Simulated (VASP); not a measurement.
ZnS7:

```
Zn S
1.0
     0.00000    4.54272    4.54272
     4.54272    0.00000    4.54272
     4.54272    4.54272    0.00000
Zn S
1 7
Direct
  0.25000 0.25000 0.25000
  0.14188 0.85812 0.85812
  0.85812 0.14188 0.14188
  0.85812 0.14188 0.85812
  0.14188 0.85812 0.14188
  0.85812 0.85812 0.14188
  0.14188 0.14188 0.85812
  0.75000 0.75000 0.75000
```

The cell was generated, and may not be a known phase.

* Program: VASP 6.6.1
* Task: relaxation of cell and atoms
* Functional: PBE
* Potentials or basis: VASP PAW PBE potentials, release 64 (Zn, S)
* Cutoff: 500 eV
* k mesh: 3 × 3 × 3
* Occupations: gaussian, width 0.2 eV
* Spin: no spin polarisation

At the start: pressure 52.7 GPa; volume 23.44 Å³/atom.

Problem. Where does the relaxation end?

Solution. Over 20 steps the energy falls by 2714.0 meV/atom and the volume is 19.59 Å³/atom (-16.4 %); space group F-43m (No. 216, to 0.1 Å) before and after.

The path:
| step | energy change (eV) | largest force (eV/Å) | pressure (GPa) | volume (Å³) |
| --- | --- | --- | --- | --- |
| 1 | 0.0000 | 25.5531 | 52.70 | 187.49 |
| 2 | -6.9360 | 0.8459 | -3.44 | 484.13 |
| 3 | -6.9853 | 0.8012 | -3.48 | 476.17 |
| 4 | -7.0428 | 0.7535 | -3.54 | 468.07 |
| 5 | -12.3714 | 1.1313 | -7.67 | 306.71 |
| 6 | -18.6173 | 1.7765 | -8.44 | 242.23 |
| 7 | -20.8192 | 0.1402 | -3.72 | 213.69 |
| 8 | -20.8404 | 0.9232 | -0.76 | 205.90 |
| 9 | -20.8829 | 0.3823 | -2.27 | 209.51 |
| 10 | -20.8829 | 0.4461 | -2.09 | 209.05 |
| 11 | -21.0338 | 0.5687 | -1.64 | 200.65 |
| 12 | -21.3628 | 0.9788 | 0.69 | 176.82 |
| 13 | -20.7595 | 1.9741 | 13.52 | 134.96 |
| 14 | -21.3636 | 1.3217 | 2.75 | 167.09 |
| 15 | -21.4345 | 1.1686 | 2.53 | 165.21 |
| 16 | -21.5902 | 0.7629 | 2.07 | 159.67 |
| 17 | -21.6791 | 0.2046 | 2.09 | 148.97 |
| 18 | -21.6817 | 0.2507 | 2.02 | 150.18 |
| 19 | -21.7004 | 0.1720 | 1.25 | 152.36 |
| 20 | -21.7117 | 0.0227 | -0.14 | 156.72 |

Final structure:
```
Zn S
1.0
     0.00000    4.27923    4.27923
     4.27923    0.00000    4.27923
     4.27923    4.27923    0.00000
Zn S
1 7
Direct
  0.25000 0.25000 0.25000
  0.20316 0.79684 0.79684
  0.79684 0.20316 0.20316
  0.79684 0.20316 0.79684
  0.20316 0.79684 0.20316
  0.79684 0.79684 0.20316
  0.20316 0.20316 0.79684
  0.75000 0.75000 0.75000
```

Caveat: the k points lie up to 0.42 Å⁻¹ apart in the final cell, too coarse for converged energies and pressures of a metal; the volume moved by over 15 % at a fixed basis, so the end points are rough.

Timing: the PBE cell relaxation behind this (8 atoms in its input) took 16 min (wall time) on one MPI rank of Intel Xeon (Emerald Rapids). Launch command: `mpirun -np 1 vasp_std > vasp.out`. The host was shared with other jobs.
